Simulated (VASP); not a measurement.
# BI4: single point with r2SCAN

The system is BI4.

```xyz
5
Lattice="5.8816 0.0000 0.0000 0.0000 5.8816 0.0000 0.0000 0.0000 5.8816" Properties=species:S:1:pos:R:3 pbc="T T T"
B     0.0000    0.0000    0.0000
I     1.4704    1.4704    1.4704
I     4.4112    4.4112    1.4704
I     1.4704    4.4112    4.4112
I     4.4112    1.4704    4.4112
```

```yaml
Program: VASP 6.6.1
Task: single point
Functional: r2SCAN
Potentials_or_basis: VASP PAW PBE potentials, release 64 (B, I)
Cutoff: 520 eV
k_mesh: 6 × 6 × 6
Occupations: tetrahedron
Spin: no spin polarisation
```

The pressure is -5.5 GPa. The band gap on the k mesh is zero (an odd number of electrons rules out a gap without spin polarisation).

Levels at points of the mesh, in eV from the Fermi level:
```tsv
k point	band 11	band 12	band 13	band 14	band 15	band 16	band 17	band 18	band 19	band 20
(0.00, 0.00, 0.00)	-0.67	-0.67	-0.67	0.20	0.20	0.20	1.02	3.89	3.89	3.89
(0.50, 0.00, 0.00)	-1.36	-1.32	-0.53	-0.53	-0.28	-0.28	2.28	3.48	4.77	4.77
(0.50, 0.50, 0.00)	-1.41	-1.14	-0.45	-0.45	-0.06	0.02	2.33	3.72	4.59	4.59
(0.50, 0.50, 0.50)	-1.12	-0.05	-0.05	0.04	0.04	0.04	0.94	4.24	4.24	4.24
```

Wall time 14 min on 1 thread of AMD EPYC 7R43 64-Core Processor (Zen 3), on a shared host, peak memory 0.35 GiB.

Caveat: the cell stands under tension; the PAW data sets were made with another functional, which shifts forces and pressure a little; spin-orbit coupling is left out, which moves the levels of the heavy elements; an odd number of electrons without spin polarisation forces a metal; a magnetic or distorted state may lie lower; tetrahedron occupations give inexact forces and stress in metals.
